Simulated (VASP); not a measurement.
# BiTe (Cm) in VASP: single point with r2SCAN

Aim: the single point of BiTe with r2SCAN.

Everything below comes from runs of VASP 6.6.1. Logs are shortened: lines on timing, memory, paths and dates and some standing lists are left out, and cuts for length are marked.

## 1. The cell of the first run

The structure is monoclinic, space group Cm (No. 8). The conventional cell has a = 7.200 Å, b = 4.845 Å, c = 4.339 Å, α = 90.00°, β = 117.00°, γ = 90.00°. Within 4.4 Å of Bi (site symmetry m) lie 6 Te at 3.18 to 3.33 Å and 6 Bi at 4.34 Å. Te (site symmetry m) has 6 Bi at 3.18 to 3.33 Å and 6 Te at 4.34 Å within 4.4 Å.

## 2. Single point, r2SCAN

POSCAR reads:

```
BiTe
1.0
    2.4227077728      1.3987509848      3.3172919545
   -2.4227077728      1.3987509848      3.3172919545
    0.0000000000     -2.7975019696      3.3172919545
Bi Te
1 1
Direct
    0.5000000000      0.5000000000      0.5000000000
   -0.0115304823     -0.0115304823      0.0115304823
```

INCAR.step1 reads:

```
SYSTEM = BiTe
  PREC = Accurate
  ENCUT = 520
  ISMEAR = -1
  SIGMA = 0.1
  LREAL = .False.
  LASPH = .True.
  NELM = 80
  NBANDS = 18
  GGA = PE
  ALGO = Normal
  EDIFF = 1E-4
  LWAVE = .True.
  LCHARG = .False.
```

INCAR.step2 reads:

```
SYSTEM = BiTe
  PREC = Accurate
  ENCUT = 520
  EDIFF = 1E-6
  ISMEAR = -1
  SIGMA = 0.1
  LREAL = .False.
  LASPH = .True.
  NELM = 80
  ALGO = Normal
  ISIF = 2
  LWAVE = .False.
  LCHARG = .False.
  METAGGA = R2SCAN
  LMIXTAU = .True.
  NBANDS = 18
  ISTART = 1
```

KPOINTS reads:

```
Automatic mesh
0
Gamma
  12 12 12
  0 0 0
```

Potentials or basis: VASP PAW PBE potentials, release 64 (Bi_d, Te).

Launch:

```sh
cat potpaw_PBE.64/Bi_d/POTCAR potpaw_PBE.64/Te/POTCAR > POTCAR
cp INCAR.step1 INCAR
mpirun -np 1 vasp_std > vasp.out
cp INCAR.step2 INCAR
mpirun -np 1 vasp_std > vasp.out
```

OUTCAR:

```text
SYSTEM = BiTe
   PREC = Accurate
   ENCUT = 520
   EDIFF = 1E-6
   ISMEAR = -1
   LREAL = .False.
   LASPH = .True.
   NELM = 80
   ISIF = 2
   METAGGA = R2SCAN
   ISTART = 1

 ion  position               nearest neighbor table
   1  0.500  0.500  0.500-   2 3.18   2 3.24   2 3.24   2 3.26   2 3.26   2 3.33
   2  0.988  0.988  0.012-   1 3.18   1 3.24   1 3.24   1 3.26   1 3.26   1 3.33

  LATTYP: Found a trigonal (rhomboedric) cell.
 ALAT       =     4.3394058558
 COS(alpha) =     0.3765932224

  Lattice vectors:

 A1 = (   2.4227077728,   1.3987509848,   3.3172919545)
 A2 = (  -2.4227077728,   1.3987509848,   3.3172919545)
 A3 = (   0.0000000000,  -2.7975019696,   3.3172919545)

Analysis of symmetry for initial positions (statically):
=====================================================================
 Subroutine PRICEL returns:
 Original cell was already a primitive cell.

 Routine SETGRP: Setting up the symmetry group for a
 trigonal (rhombohedral) supercell.

 Subroutine GETGRP returns: Found  2 space group operations
 (whereof  2 operations were pure point group operations)
 out of a pool of 12 trial point group operations.

The static configuration has the point symmetry C_1h.

Analysis of symmetry for dynamics (positions and initial velocities):
=====================================================================
 Subroutine PRICEL returns:
 Original cell was already a primitive cell.

 Routine SETGRP: Setting up the symmetry group for a
 trigonal (rhombohedral) supercell.

 Subroutine GETGRP returns: Found  2 space group operations
 (whereof  2 operations were pure point group operations)
 out of a pool of 12 trial point group operations.

The dynamic configuration has the point symmetry C_1h.

 Subroutine INISYM returns: Found  2 space group operations
 (whereof  2 operations are pure point group operations),
 and found     1 'primitive' translations

----------------------------------------------------------------------------------------

                                     Primitive cell

  volume of cell :      67.4491

  direct lattice vectors                    reciprocal lattice vectors
     2.422707773  1.398750985  3.317291954     0.206380648  0.119153923  0.100483568
    -2.422707773  1.398750985  3.317291954    -0.206380648  0.119153923  0.100483568
     0.000000000 -2.797501970  3.317291954     0.000000000 -0.238307845  0.100483568

  length of vectors
     4.339405856  4.339405856  4.339405856     0.258626326  0.258626326  0.258626326

  position of ions in fractional coordinates (direct lattice)
     0.500000000  0.500000000  0.500000000
     0.988469518  0.988469518  0.011530482

  ion indices of the primitive-cell ions
   primitive index   ion index
                 1           1
                 2           2

----------------------------------------------------------------------------------------

 KPOINTS: Automatic mesh

Automatic generation of k-mesh.
 Grid dimensions read from file:
 generate k-points for:   12   12   12

 Generating k-lattice:

  Cartesian coordinates                     Fractional coordinates (reciprocal lattice)
     0.017198387  0.009929494  0.008373631     0.083333333 -0.000000000  0.000000000
    -0.017198387  0.009929494  0.008373631    -0.000000000  0.083333333  0.000000000
     0.000000000 -0.019858987  0.008373631     0.000000000  0.000000000  0.083333333

  Length of vectors
     0.021552194  0.021552194  0.021552194

  Shift w.r.t. Gamma in fractional coordinates (k-lattice)
     0.000000000  0.000000000  0.000000000

 Subroutine IBZKPT returns following result:
 ===========================================

 Found    476 irreducible k-points:

 Following reciprocal coordinates:
            Coordinates               Weight
  0.000000  0.000000  0.000000      1.000000
  0.083333 -0.000000  0.000000      4.000000
  0.000000  0.000000  0.083333      2.000000
  0.166667 -0.000000  0.000000      4.000000
  0.000000  0.000000  0.166667      2.000000
  0.250000 -0.000000  0.000000      4.000000
[... 16 lines left out ...]
 -0.333333  0.000000 -0.083333      4.000000
  0.083333 -0.000000  0.333333      4.000000
 [... further k-points ...]
   k-points           NKPTS =    476   k-points in BZ     NKDIM =    476   number of bands    NBANDS=     18
   number of dos      NEDOS =    301   number of ions     NIONS =      2
   total plane-waves  NPLWV =  32768
   dimension x,y,z NGX =    32 NGY =   32 NGZ =   32
   dimension x,y,z NGXF=    64 NGYF=   64 NGZF=   64
   ions per type =               1   1
   NGX,Y,Z   is equivalent  to a cutoff of  12.26, 12.26, 12.26 a.u.
   NGXF,Y,Z  is equivalent  to a cutoff of  24.52, 24.52, 24.52 a.u.
 SYSTEM =  BiTe
   PREC   = accura    normal or accurate (medium, high low for compatibility)
   ISTART =      1    job   : 0-new  1-cont  2-samecut
   ICHARG =      0    charge: 1-file 2-atom 10-const
   ISPIN  =      1    spin polarized calculation?
   LNONCOLLINEAR =      F non collinear calculations
   LSORBIT =      F    spin-orbit coupling
   LASPH  =      T    aspherical Exc in radial PAW
   ENCUT  =  520.0 eV  38.22 Ry    6.18 a.u.   8.07  8.07  8.07*2*pi/ulx,y,z
   NELM   =     80;   NELMIN=  2; NELMDL=  0     # of ELM steps
   EDIFF  = 0.1E-05   stopping-criterion for ELM
   LREAL  =      F    real-space projection
   EDIFFG = 0.1E-04   stopping-criterion for IOM
   NSW    =      0    number of steps for IOM
   IBRION =     -1    ionic relax: 0-MD 1-quasi-New 2-CG
   NFREE  =      0    steps in history (QN), initial steepest desc. (CG)
   ISIF   =      2    stress and relaxation
   ISYM   =      2    0-nonsym 1-usesym 2-fastsym
   POTIM  = 0.5000    time-step for ionic-motion
   TEBEG  =    0.0;   TEEND  =   0.0 temperature during run
   PSTRESS=    0.0 pullay stress
   NELECT =      21.0000    total number of electrons
   NUPDOWN=      -1.0000    fix difference up-down
   EMIN   =  10.00;   EMAX   =-10.00  energy-range for DOS
   EFERMI =   0.00;   METHOD = LEGACY
   ISMEAR =    -1;   SIGMA  =   0.10  broadening in eV -4-tet -1-fermi 0-gaus
   EFERMI_NEDOS =   21; number of points for ismear=-14 and -15
   IALGO  =     38    algorithm
   IMIX   =      4    mixing-type and parameters
     AMIX     =   0.40;   BMIX     =  1.00
     AMIX_MAG =   1.60;   BMIX_MAG =  1.00
  volume/ion in A,a.u.               =      33.72       227.58
  Fermi-wavevector in a.u.,A,eV,Ry     =   1.109573  2.096789 16.750837  1.231152
  Thomas-Fermi vector in A             =   2.246114
   LORBIT       =      0    0 simple, 1 ext, 2 COOP (PROOUT), +10 PAW based schemes
   METAGGA = R2SCAN    functional components
   LHFCALC =     F    Hartree Fock is set to
   AEXX    =    0.0000 exact exchange contribution
   IVDW    =     0    specifies the selected vdW correction
   LEPSILON=     F    determine dielectric tensor
   LRPA    =     F    only Hartree local field effects (RPA)
 non-spin polarized calculation
  energy-cutoff  :      520.00
  volume of cell :       67.45
 maximum number of plane-waves:      1832
   NGX = 17   NGY = 17   NGZ = 17

 number of electron      20.9999995 magnetization

 Free energy of the ion-electron system (eV)
  ---------------------------------------------------
  ext. energy  EPLUGINS =         0.00000000
  ---------------------------------------------------
  free energy    TOTEN  =       -84.04928330 eV

  energy without entropy =      -84.00804639  energy(sigma->0) =      -84.02866485

 E-fermi :   6.6296     XC(G=0): -10.0352

 val. band max:        6.6273563840   @ k =   0.3333   0.3333  -0.4167
 cond. band min:       6.6326215045   @ k =  -0.4167   0.1667  -0.0000
 fundamental gap:      0.0052651204
 Fermi energy:         6.6295973077

 k-point     1 :       0.0000    0.0000    0.0000
  band No.  band energies     occupation
      1     -17.3708      2.00000
      2     -17.3707      2.00000
      3     -17.3554      2.00000
      4     -17.3535      2.00000
      5     -17.3360      2.00000
      6      -7.4971      2.00000
[... 10 lines left out ...]
     17      13.6917      0.00000
     18      13.8255      0.00000

 k-point     2 :       0.0833   -0.0000    0.0000
  band No.  band energies     occupation
      1     -17.3708      2.00000
      2     -17.3705      2.00000
      3     -17.3556      2.00000
      4     -17.3532      2.00000
      5     -17.3359      2.00000
      6      -7.4345      2.00000
[... 10 lines left out ...]
     17      13.9360      0.00000
     18      14.1207      0.00000

 k-point     3 :       0.0000    0.0000    0.0833
  band No.  band energies     occupation
      1     -17.3709      2.00000
      2     -17.3705      2.00000
      3     -17.3548      2.00000
      4     -17.3540      2.00000
      5     -17.3359      2.00000
      6      -7.4346      2.00000
[... 10 lines left out ...]
     17      13.9356      0.00000
     18      14.1191      0.00000

 k-point     4 :       0.1667   -0.0000    0.0000
  band No.  band energies     occupation
      1     -17.3708      2.00000
      2     -17.3703      2.00000
      3     -17.3564      2.00000
      4     -17.3519      2.00000
      5     -17.3355      2.00000
      6      -7.2477      2.00000
[... 375 lines left out ...]
      4     -17.3478      2.00000
      5     -17.3338      2.00000
      6      -6.6035      2.00000
[... 10 lines left out ...]
     17      15.6362      0.00000
     18      16.6357      0.00000

 k-point    23 :      -0.3333    0.0000   -0.0833
  band No.  band energies     occupation
      1     -17.3715      2.00000
      2     -17.3706      2.00000
      3     -17.3579      2.00000
      4     -17.3479      2.00000
      5     -17.3337      2.00000
      6      -6.6045      2.00000
[... 10 lines left out ...]
     17      15.6385      0.00000
     18      16.6331      0.00000

 k-point    24 :       0.0833   -0.0000    0.3333
  band No.  band energies     occupation
      1     -17.3721      2.00000
      2     -17.3698      2.00000
      3     -17.3574      2.00000
      4     -17.3492      2.00000
      5     -17.3332      2.00000
      6      -6.6058      2.00000
[... 10 lines left out ...]
     17      15.6374      0.00000
     18      16.6338      0.00000

 [... further k-points ...]

------------------------ aborting loop because EDIFF is reached ----------------------------------------

  FORCE on cell =-STRESS in cart. coord.  units (eV):
  Direction    XX          YY          ZZ          XY          YZ          ZX
  --------------------------------------------------------------------------------------
  -------------------------------------------------------------------------------------
  Total       -0.3445339     -0.2967811     -0.1973925      0.0000000      0.0204170      0.0000000
  in kB       -8.1840096     -7.0496958     -4.6888336      0.0000000      0.4849818      0.0000000
  external PRESSURE =      -6.6408463 kB  Pullay stress =       0.0000000 kB

 VOLUME and BASIS-vectors are now :
 -----------------------------------------------------------------------------
  energy-cutoff  :      520.00
  volume of cell :       67.45
      direct lattice vectors                 reciprocal lattice vectors
     2.422707773  1.398750985  3.317291954     0.206380648  0.119153923  0.100483568
    -2.422707773  1.398750985  3.317291954    -0.206380648  0.119153923  0.100483568
     0.000000000 -2.797501970  3.317291954     0.000000000 -0.238307845  0.100483568

 POSITION                                       TOTAL-FORCE (eV/Angst)
 -----------------------------------------------------------------------------------
      0.00000      0.00000      4.97594         0.000000     -0.136568     -0.046346
      0.00000      2.73299      6.59633         0.000000      0.136568      0.046346
 -----------------------------------------------------------------------------------
    total drift:                                0.000000     -0.000064     -0.000067

  FREE ENERGIE OF THE ION-ELECTRON SYSTEM (eV)
  ---------------------------------------------------
  free  energy   TOTEN  =       -84.0492832990 eV

  energy  without entropy=      -84.0080463930  energy(sigma->0) =      -84.02866485
```

It took 13 min on 1 thread of Intel Xeon Platinum 8488C (Sapphire Rapids), shared host; peak memory 0.64 GiB.

What came out:

```
Free energy            : -84.0493 eV
Pressure               : -0.7 GPa
Largest force          : 0.144 eV/Å
Band gap on the k mesh : zero (an odd number of electrons rules out a gap without spin polarisation)
```

Forces on the atoms (eV/Å):
```
Bi   0.000 -0.137 -0.046
Te   0.000  0.137  0.046
```

Caveat: the cell differs from its parent crystal (all Te atoms moved +0.075 Å, as atom 2 towards its neighbour atom 1 (Bi) at 3.252 Å); the PAW data sets were made with another functional, which shifts forces and pressure a little; spin-orbit coupling is left out, which moves the levels of the heavy elements; an odd number of electrons without spin polarisation forces a metal; a magnetic or distorted state may lie lower.
